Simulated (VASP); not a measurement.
Write the native input for VASP 6.6.1 that does the following.

```
Task                   : single point
Functional             : RPBE
Potentials or basis    : VASP PAW PBE potentials, release 64 (Cr_pv)
Cutoff                 : 520 eV
k mesh                 : 17 × 17 × 17
Occupations            : fermi-dirac, width 0.1 eV
Spin                   : no spin polarisation
Dipole correction      : no
Further INCAR settings : ALGO = Normal; EDIFF = 1e-06; NBANDS = 12
```

The structure of Cr lies in POSCAR:

```
Cr
1.0
    0.0000000000      1.8726433861      1.8726433861
    1.8726433861      0.0000000000      1.8726433861
    1.8726433861      1.8726433861      0.0000000000
Cr
1
Direct
    0.0000000000      0.0000000000      0.0000000000
```

This cell differs from its parent crystal: volume scaled by 1.08.

The input as run:

INCAR

```
PREC = Accurate
ENCUT = 520
EDIFF = 1E-6
ISMEAR = -1
SIGMA = 0.1
LREAL = False
LASPH = True
NELM = 80
ALGO = Normal
ISIF = 2
LWAVE = False
LCHARG = False
GGA = RP
NBANDS = 12
```

KPOINTS

```
Automatic mesh
0
Gamma
  17 17 17
```

Potentials or basis: VASP PAW PBE potentials, release 64 (Cr_pv).

Command:

```bash
$ cat potpaw_PBE.64/Cr_pv/POTCAR > POTCAR
$ mpirun -np 1 vasp_std > vasp.out
```

Results of the run:

```json
{
 "Pressure": "-14.8 GPa",
 "Band gap on the k mesh": "zero (band 6 reaches 11.31 eV, above the bottom of band 7 at 8.78 eV)"
}
```

Caveat: the PAW data sets were made with another functional, which shifts forces and pressure a little; the run has no spin polarisation.

It took 20 s on 1 thread of AMD EPYC 7R43 64-Core Processor (Zen 3) (shared host), peak memory 0.11 GiB.
